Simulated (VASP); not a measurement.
Wanted: the native input for a VASP 6.6.1 run.

```yaml
Task: single point
Functional: PBE
Dispersion: D3(BJ)
Potentials_or_basis: VASP PAW PBE potentials, release 64 (Zr_sv, S)
Cutoff: 400 eV
k_mesh: 9 × 9 × 1
Occupations: gaussian, width 0.02 eV
Spin: no spin polarisation
Dipole_correction: yes
Further_INCAR_settings: ALGO = Normal; EDIFF = 1e-06; NBANDS = 19; NELMDL = -8
```

The structure of ZrS2 lies in POSCAR:

```
ZrS2
1.0
    3.5880000000      0.0000000000      0.0000000000
   -1.7940000000      3.1072991488      0.0000000000
    0.0000000000      0.0000000000     32.0000000000
Zr S
1 2
Direct
    0.0000000000      0.0000000000      0.5000000000
    0.3333333333      0.6666666667      0.5465781250
    0.6666666667      0.3333333333      0.4534218750
```

The input as run:

INCAR

```
SYSTEM = ZrS2
ALGO = Normal
DIPOL = 0.5 0.5 0.500
EDIFF = 1E-6
ENCUT = 400
GGA = PE
GGA_COMPAT = .False.
IDIPOL = 3
ISIF = 2
ISMEAR = 0
IVDW = 12
LASPH = .True.
LCHARG = .False.
LDIPOL = .True.
LREAL = .False.
LWAVE = .False.
NBANDS = 19
NELM = 120
NELMDL = -8
PREC = Accurate
SIGMA = 0.02
```

KPOINTS

```
k-points
0
Gamma
  9 9 1
  0 0 0
```

Potentials or basis: VASP PAW PBE potentials, release 64 (Zr_sv, S).

Launch:

```sh
$ cat potpaw_PBE.64/Zr_sv/POTCAR potpaw_PBE.64/S/POTCAR > POTCAR
$ mpirun -np 1 vasp_std > vasp.out
```

It gave:

```json
{
 "Largest force": "0.039 eV/Å",
 "Band gap on the k mesh": "0.91 eV (least direct gap 1.66 eV)",
 "Dispersion energy per atom": "-0.253 eV"
}
```

It took 88 s on 1 thread of Intel Xeon 8481C, on a shared host, peak memory 0.36 GiB.
